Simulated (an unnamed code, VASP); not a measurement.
MgO: VASP beside the unnamed code

The input INCAR:

```
SYSTEM = MgO
PREC     = Accurate       ! precision mode
ENCUT    = 600            ! plane-wave cutoff, eV
EDIFF    = 1E-6           ! SCF threshold, eV
ISMEAR   = 0              ! smearing method
SIGMA    = 0.1            ! smearing width, eV
LREAL    = .FALSE.        ! projectors in reciprocal space
LASPH    = .TRUE.         ! aspherical terms in the spheres
NELM     = 150            ! most SCF steps
ALGO     = Normal         ! electronic algorithm
ISIF     = 3              ! what is computed and relaxed
LWAVE    = .FALSE.        ! write WAVECAR
LCHARG   = .FALSE.        ! write CHGCAR
ISPIN    = 2              ! spin polarisation
MAGMOM   = 0 0 1 1        ! initial moments
LORBIT   = 11             ! projections on sites
GGA      = PE             ! functional
IBRION   = 2              ! ionic algorithm
NSW      = 90             ! ionic steps
EDIFFG   = -0.04          ! ionic threshold
```

File KPOINTS:

```
Automatic mesh
0
G
  6 6 4
  0 0 0
```

POSCAR

```
MgO
1.0
    3.8164736400      0.0000000000      0.0000000000
   -1.9082368200      3.3051631300      0.0000000000
    0.0000000000      0.0000000000      4.3952681500
Mg O
2 2
Direct
    0.0000000000      0.0000000000      0.5000000000
    0.0000000000      0.0000000000      0.0000000000
    0.3333333300      0.6666666700      0.0000000000
    0.6666666700      0.3333333300      0.0000000000
```

Input for the unnamed code:

```yaml
crystal:
  lattice:
    - [3.81647364, 0.0, 0.0]
    - [-1.90823682, 3.30516313, 0.0]
    - [0.0, 0.0, 4.39526815]
  atoms:
    - { symbol: Mg, position: [0.0, 0.0, 0.5] }
    - { symbol: Mg, position: [0.0, 0.0, 0.0] }
    - { symbol: O, position: [0.33333333, 0.66666667, 0.0], spin: 1.0 }
    - { symbol: O, position: [0.66666667, 0.33333333, 0.0], spin: 1.0 }
basis:
  ecutwfc: 420
kpoints:
  mp_grid: { grid: [6, 6, 4] }
hamiltonian:
  xc: pbe
scf:
  occupations: { method: gaussian, width: 0.1 }
  lower_state_search: "off"
output:
  forces: true
  stress: true
  eigenvalues: true
  populations: true
magnetization:
  spin_polarized: true
relax:
  adjacent_minimum: "off"
  f_tol: 0.04
  max_steps: 70
  cell: { stress_tol: 0.4 }
```

Alike in both runs: task relaxation of cell and atoms; functional PBE; k mesh 6 × 6 × 4; occupations gaussian, width 0.1 eV; collinear spin.

|  | VASP | unnamed code |
| --- | --- | --- |
| version | VASP 6.6.1 | unnamed code |
| potentials or method | VASP PAW PBE potentials, release 64 (Mg, O), cutoff 600 eV | scalar-relativistic, plane waves, PAW |
| valence electrons in the cell | 16 | 32 |

The unnamed code gave:

* gap on the k mesh at the Fermi level, each at its own relaxed structure (eV): none
* net moment per atom (μB): 0.00
* relaxed volume (Å³/atom): 20.02
* relaxed length of the cell vector where the two differ most in proportion (Å): 6.912

**Question.** What did VASP give for the same quantities?

**Answer.** gap on the k mesh at the Fermi level, each at its own relaxed structure (eV): none; net moment per atom (μB): 0.00; relaxed volume (Å³/atom): 17.15; relaxed length of the cell vector where the two differ most in proportion (Å): 5.918.

A gap of «none» marks a metal or a gap that the smearing closes. One of these differences is far larger than is usual between the two programs; its cause wasn't traced. VASP's potentials hold 16 valence electrons a cell and the unnamed code's 32, so a difference there can come from the potentials and not from the codes. The unnamed code's warnings: seeded moment not kept.

Noted on VASP's run: the volume moved by over 15 %.

Cost of the runs:

|  | VASP | unnamed code |
| --- | --- | --- |
| wall time | not given | 69 s |
| run on | 1 core | 1 thread |
| processor | AMD EPYC 9R45 (Zen 5) | Arm Neoverse V2 |
| launch command | `mpirun -np 1 vasp_std > vasp.out` | `dft run input.yaml --threads 1 --pin off --max-ram 2560MiB --backend cpu --events-out ev --progress --plain --runs-dir out` |

Each run was timed once on a host shared with other jobs, which can slow it. The unnamed code's time covers its whole relaxation, of 21 steps. The unnamed code was a development build.
